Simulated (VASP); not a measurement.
A run of VASP 6.6.1 is set up as follows.

Contents of INCAR:

```
PREC = Accurate ; ENCUT = 520
EDIFF = 1E-6 ; ISMEAR = 0
SIGMA = 0.1 ; LREAL = False
LASPH = True ; NELM = 150
ALGO = Normal ; ISIF = 2
LWAVE = False ; LCHARG = True
ISPIN = 2 ; MAGMOM = 0 0 0 0 0 1
LORBIT = 11 ; GGA = PE
LELF = True ; LVHAR = True
NBANDS = 46
```

File KPOINTS:

```
Automatic mesh
0
Gamma
  4 4 6
```

File POSCAR:

```
Zn5O
1.0
    6.1022624373      0.0000000000      0.0000000000
    0.0000000000      6.1022624373      0.0000000000
    0.0000000000      0.0000000000      2.8341615415
Zn O
5 1
Direct
    0.2804882063      0.2804882063      0.5000000000
    0.7195117937      0.7195117937      0.5000000000
    0.2804882063      0.7195117937      0.5000000000
    0.7195117937      0.2804882063      0.5000000000
    0.0000000000      0.0000000000      0.5000000000
    0.5000000000      0.5000000000      0.0000000000
```

Potentials or basis: VASP PAW PBE potentials, release 64 (Zn, O).

Run with:

```sh
$ cat potpaw_PBE.64/Zn/POTCAR potpaw_PBE.64/O/POTCAR > POTCAR
$ mpirun -np 1 vasp_std > vasp.out
```

Problem. What does it give for the band gap on the k mesh?

Solution. Zero (filled and empty bands overlap).

Problem. Estimate the net moment.

Solution. 0.00 μB per cell.

Problem. What does it give for the pressure?

Solution. 0.3 GPa.

Stress tensor (GPa, compression positive):
```
0.29 0.00 0.00
0.00 0.29 0.00
0.00 0.00 0.20
```

Caveat: the k points lie up to 0.37 Å⁻¹ apart, too coarse for converged energies and pressures of a metal.

Timing: the PBE single point behind this (6 atoms in its input) needed 6.3 min of wall time on one MPI rank of Intel Xeon 8481C. The host was shared with other jobs.
